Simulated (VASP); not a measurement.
# SiO2 (P6_322) in VASP: a series of runs, part 2 of 3

VASP 6.6.1. The steps go on from the part before.

## 3. Single point, r2SCAN (16.15 Å³/atom)

This run uses another cell than the first one, of 16.15 Å³/atom.

The input, POSCAR:

```
SiO2
1.0
    5.1085292086      0.0000000000      0.0000000000
   -2.5542646043      4.4241160706      0.0000000000
    0.0000000000      0.0000000000      8.5735605060
Si O
4 8
Direct
    0.6666666667      0.3333333333      0.9372371573
    0.6666666667      0.3333333333      0.5627628427
    0.3333333333      0.6666666667      0.0627628427
    0.3333333333      0.6666666667      0.4372371573
    0.0000000000      0.4286133103      0.0000000000
    0.4286133103      0.4286133103      0.5000000000
    0.5713866897      0.0000000000      0.5000000000
    0.5713866897      0.5713866897      0.0000000000
    0.0000000000      0.5713866897      0.5000000000
    0.6666666667      0.3333333333      0.7500000000
    0.3333333333      0.6666666667      0.2500000000
    0.4286133103      0.0000000000      0.0000000000
```

The input, INCAR.step1:

```
ALGO = Normal
EDIFF = 1E-4
ENCUT = 520
GGA = PE
ISMEAR = 0
LASPH = True
LCHARG = False
LREAL = False
LWAVE = True
NBANDS = 44
NELM = 80
PREC = Accurate
SIGMA = 0.02
```

The input, INCAR.step2:

```
ALGO = Normal
EDIFF = 1E-7
ENCUT = 520
ISIF = 2
ISMEAR = 0
ISTART = 1
LASPH = True
LCHARG = True
LELF = True
LMIXTAU = True
LREAL = False
LVHAR = True
LWAVE = False
METAGGA = R2SCAN
NBANDS = 44
NELM = 80
PREC = Accurate
SIGMA = 0.02
```

The input, KPOINTS:

```
k-points
0
Gamma
  6 6 4
```

Potentials or basis: VASP PAW PBE potentials, release 64 (Si, O).

Run with:

```
$ cat potpaw_PBE.64/Si/POTCAR potpaw_PBE.64/O/POTCAR > POTCAR
$ cp INCAR.step1 INCAR
$ mpirun -np 1 vasp_std > vasp.out
$ cp INCAR.step2 INCAR
$ mpirun -np 1 vasp_std > vasp.out
```

OUTCAR:

```text
EDIFF = 1E-7
   ENCUT = 520
   ISIF = 2
   ISMEAR = 0
   ISTART = 1
   LASPH = True
   LREAL = False
   METAGGA = R2SCAN
   NELM = 80
   PREC = Accurate

 ion  position               nearest neighbor table
   1  0.667  0.333  0.937-  10 1.61   5 1.61  12 1.61   8 1.61   3 3.14   3 3.14   3 3.14
   2  0.667  0.333  0.563-  10 1.61   7 1.61   9 1.61   6 1.61   4 3.14   4 3.14   4 3.14
   3  0.333  0.667  0.063-  11 1.61  12 1.61   5 1.61   8 1.61   1 3.14   1 3.14   1 3.14
   4  0.333  0.667  0.437-  11 1.61   9 1.61   7 1.61   6 1.61   2 3.14   2 3.14   2 3.14
   5  0.000  0.429  0.000-   1 1.61   3 1.61
   6  0.429  0.429  0.500-   4 1.61   2 1.61
   7  0.571  0.000  0.500-   2 1.61   4 1.61
   8  0.571  0.571  0.000-   1 1.61   3 1.61
   9  0.000  0.571  0.500-   4 1.61   2 1.61
  10  0.667  0.333  0.750-   1 1.61   2 1.61
  11  0.333  0.667  0.250-   3 1.61   4 1.61
  12  0.429  0.000  0.000-   3 1.61   1 1.61

  LATTYP: Found a hexagonal cell.
 ALAT       =     5.1085292086
 C/A-ratio  =     1.6782835442

  Lattice vectors:

 A1 = (   5.1085292086,   0.0000000000,   0.0000000000)
 A2 = (  -2.5542646043,   4.4241160706,   0.0000000000)
 A3 = (   0.0000000000,   0.0000000000,   8.5735605060)

Analysis of symmetry for initial positions (statically):
=====================================================================
 Subroutine PRICEL returns:
 Original cell was already a primitive cell.

 Routine SETGRP: Setting up the symmetry group for a
 hexagonal supercell.

 Subroutine GETGRP returns: Found 12 space group operations
 (whereof  6 operations were pure point group operations)
 out of a pool of 24 trial point group operations.

The static configuration has the point symmetry D_3 .
 The point group associated with its full space group is D_6 .

Analysis of symmetry for dynamics (positions and initial velocities):
=====================================================================
[... 156 lines left out ...]
   LEPSILON=     F    determine dielectric tensor
   LRPA    =     F    only Hartree local field effects (RPA)
 non-spin polarized calculation
 Gauss-broadening in eV      SIGMA  =   0.02
  energy-cutoff  :      520.00
  volume of cell :      193.77
 maximum number of plane-waves:      5263
 NGX is ok and might be reduce to    40

 number of electron      63.9999969 magnetization

 Free energy of the ion-electron system (eV)
  ---------------------------------------------------
  ext. energy  EPLUGINS =         0.00000000
  ---------------------------------------------------
  free energy    TOTEN  =      -119.11002176 eV

  energy without entropy =     -119.11002176  energy(sigma->0) =     -119.11002176

 E-fermi :  -0.9568     XC(G=0):  -8.1202

 val. band max:       -1.0637174185   @ k =   0.0000   0.0000   0.2500
 cond. band min:       5.0800250042   @ k =   0.0000   0.0000   0.0000
 fundamental gap:      6.1437424226
 Fermi energy:        -0.9568124936

 k-point     1 :       0.0000    0.0000    0.0000
  band No.  band energies     occupation
      1     -21.4680      2.00000
      2     -21.0650      2.00000
      3     -20.0900      2.00000
      4     -19.4657      2.00000
      5     -19.4603      2.00000
      6     -19.4603      2.00000
[... 976 lines left out ...]
     43      10.8779      0.00000
     44      10.8779      0.00000

------------------------ aborting loop because EDIFF is reached ----------------------------------------

  FORCE on cell =-STRESS in cart. coord.  units (eV):
  Direction    XX          YY          ZZ          XY          YZ          ZX
  --------------------------------------------------------------------------------------
  -------------------------------------------------------------------------------------
  Total       -1.0476443     -1.0476443     -1.0619507      0.0000000      0.0000000      0.0000000
  in kB       -8.6624518     -8.6624518     -8.7807438      0.0000000      0.0000000      0.0000000
  external PRESSURE =      -8.7018825 kB  Pullay stress =       0.0000000 kB

 VOLUME and BASIS-vectors are now :
 -----------------------------------------------------------------------------
  energy-cutoff  :      520.00
  volume of cell :      193.77
      direct lattice vectors                 reciprocal lattice vectors
     5.108529209  0.000000000  0.000000000     0.195751059  0.113016926  0.000000000
    -2.554264604  4.424116071  0.000000000     0.000000000  0.226033853  0.000000000
     0.000000000  0.000000000  8.573560506     0.000000000  0.000000000  0.116637656

 POSITION                                       TOTAL-FORCE (eV/Angst)
 -----------------------------------------------------------------------------------
      2.55426      1.47471      8.03546         0.000000     -0.000000     -0.010020
      2.55426      1.47471      4.82488         0.000000      0.000000      0.010020
     -0.00000      2.94941      0.53810         0.000000     -0.000000      0.010020
     -0.00000      2.94941      3.74868         0.000000     -0.000000     -0.010020
     -1.09479      1.89624      0.00000        -0.003386      0.005864     -0.000000
      1.09479      1.89624      4.28678         0.003386      0.005864     -0.000000
      2.91895      0.00000      4.28678        -0.006771     -0.000000     -0.000000
      1.45947      2.52788      0.00000        -0.003386     -0.005864     -0.000000
     -1.45947      2.52788      4.28678         0.003386     -0.005864     -0.000000
      2.55426      1.47471      6.43017         0.000000     -0.000000     -0.000000
     -0.00000      2.94941      2.14339         0.000000      0.000000     -0.000000
      2.18958      0.00000      0.00000         0.006771     -0.000000     -0.000000
 -----------------------------------------------------------------------------------
    total drift:                                0.000000     -0.000000      0.000000

  FREE ENERGIE OF THE ION-ELECTRON SYSTEM (eV)
  ---------------------------------------------------
  free  energy   TOTEN  =      -119.1100217572 eV

  energy  without entropy=     -119.1100217572  energy(sigma->0) =     -119.11002176
```

OUTCAR.step1:

```text
EDIFF = 1E-4
   ENCUT = 520
   GGA = PE
   ISMEAR = 0
[... 1245 lines left out ...]
     -1.45947      2.52788      4.28678        -0.096121      0.166487     -0.000000
      2.55426      1.47471      6.43017         0.000000     -0.000000     -0.000000
     -0.00000      2.94941      2.14339        -0.000000     -0.000000     -0.000000
      2.18958      0.00000      0.00000        -0.192243     -0.000000     -0.000000
 -----------------------------------------------------------------------------------
    total drift:                                0.000000     -0.000000      0.000000

  FREE ENERGIE OF THE ION-ELECTRON SYSTEM (eV)
  ---------------------------------------------------
  free  energy   TOTEN  =       -94.8931563095 eV

  energy  without entropy=      -94.8931563095  energy(sigma->0) =      -94.89315631
```

Wall time 11 min (1 thread of Intel Xeon Platinum 8259CL at 2.50GHz (Skylake/Cascade Lake), shared host); peak memory 0.41 GiB.

What came out:

```
Free energy            : -119.1100 eV
Pressure               : -0.9 GPa
Largest force          : 0.010 eV/Å
Band gap on the k mesh : 6.14 eV (least direct gap 6.17 eV)
```

Forces in eV/Å, atoms in the order of the input:
```
Si   0.000  0.000 -0.010
Si   0.000  0.000  0.010
Si   0.000  0.000  0.010
Si   0.000  0.000 -0.010
O   -0.003  0.006  0.000
O    0.003  0.006  0.000
O   -0.007  0.000  0.000
O   -0.003 -0.006  0.000
O    0.003 -0.006  0.000
O    0.000  0.000  0.000
O    0.000  0.000  0.000
O    0.007  0.000  0.000
```

Caveat: the PAW data sets were made with another functional, which shifts forces and pressure a little.

## 4. Single point, r2SCAN (16.62 Å³/atom)

This run uses another cell than the first one, of 16.62 Å³/atom.

The input, POSCAR:

```
SiO2
1.0
    5.1795832459      0.0000000000      0.0000000000
   -2.5897916229      4.4856506720      0.0000000000
    0.0000000000      0.0000000000      8.5828591308
Si O
4 8
Direct
    0.6666666667      0.3333333333      0.9373979125
    0.6666666667      0.3333333333      0.5626020875
    0.3333333333      0.6666666667      0.0626020875
    0.3333333333      0.6666666667      0.4373979125
    0.0000000000      0.4472477221      0.0000000000
    0.4472477221      0.4472477221      0.5000000000
    0.5527522779      0.0000000000      0.5000000000
    0.5527522779      0.5527522779      0.0000000000
    0.0000000000      0.5527522779      0.5000000000
    0.6666666667      0.3333333333      0.7500000000
    0.3333333333      0.6666666667      0.2500000000
    0.4472477221      0.0000000000      0.0000000000
```

The input, INCAR.step1:

```
PREC = Accurate ; ENCUT = 520
ISMEAR = 0 ; SIGMA = 0.02
LREAL = F ; LASPH = T
NELM = 80 ; NBANDS = 44
GGA = PE ; ALGO = Normal
EDIFF = 1E-4 ; LWAVE = T
LCHARG = F
```

The input, INCAR.step2:

```
PREC = Accurate ; ENCUT = 520
EDIFF = 1E-7 ; ISMEAR = 0
SIGMA = 0.02 ; LREAL = F
LASPH = T ; NELM = 80
ALGO = Normal ; ISIF = 2
LWAVE = F ; LCHARG = F
METAGGA = R2SCAN ; LMIXTAU = T
NBANDS = 44 ; ISTART = 1
```

The input, KPOINTS:

```
Automatic mesh
0
Gamma
  6 6 4
```

Run with:

```
$ cat potpaw_PBE.64/Si/POTCAR potpaw_PBE.64/O/POTCAR > POTCAR
$ cp INCAR.step1 INCAR
$ mpirun -np 1 vasp_std > vasp.out
$ cp INCAR.step2 INCAR
$ mpirun -np 1 vasp_std > vasp.out
```

Wall time 10 min (1 thread of Intel Xeon Platinum 8259CL at 2.50GHz (Skylake/Cascade Lake), shared host); peak memory 0.41 GiB.

The run converged. Its results:

| Quantity | Value |
| --- | --- |
| Free energy | -119.0745 eV |
| Pressure | -1.8 GPa |
| Largest force | 0.008 eV/Å |
| Band gap on the k mesh | 6.09 eV (least direct gap 6.11 eV) |

Forces in eV/Å, atoms in the order of the input:
```
Si   0.000  0.000 -0.003
Si   0.000  0.000  0.003
Si   0.000  0.000  0.003
Si   0.000  0.000 -0.003
O   -0.004  0.007  0.000
O    0.004  0.007  0.000
O   -0.008  0.000  0.000
O   -0.004 -0.007  0.000
O    0.004 -0.007  0.000
O    0.000  0.000  0.000
O    0.000  0.000  0.000
O    0.008  0.000  0.000
```

Levels at points of the mesh, in eV from the valence-band top:
```csv
k point,band 29,band 30,band 31,band 32,band 33,band 34,band 35,band 36
"(0.00, 0.00, 0.00)",-0.32,-0.30,-0.01,-0.01,6.09,8.50,8.69,9.41
"(0.50, 0.00, 0.00)",-0.96,-0.79,-0.63,0.00,8.41,8.55,9.26,9.96
"(0.00, 0.00, 0.50)",-0.31,-0.31,-0.27,-0.27,6.87,6.87,9.84,9.84
"(0.50, 0.00, 0.50)",-0.76,-0.76,-0.34,-0.34,8.80,8.80,8.92,8.92
```

Caveat: the PAW data sets were made with another functional, which shifts forces and pressure a little. A k mesh can miss the band edges.

(Part 2 of 3 ends here.)
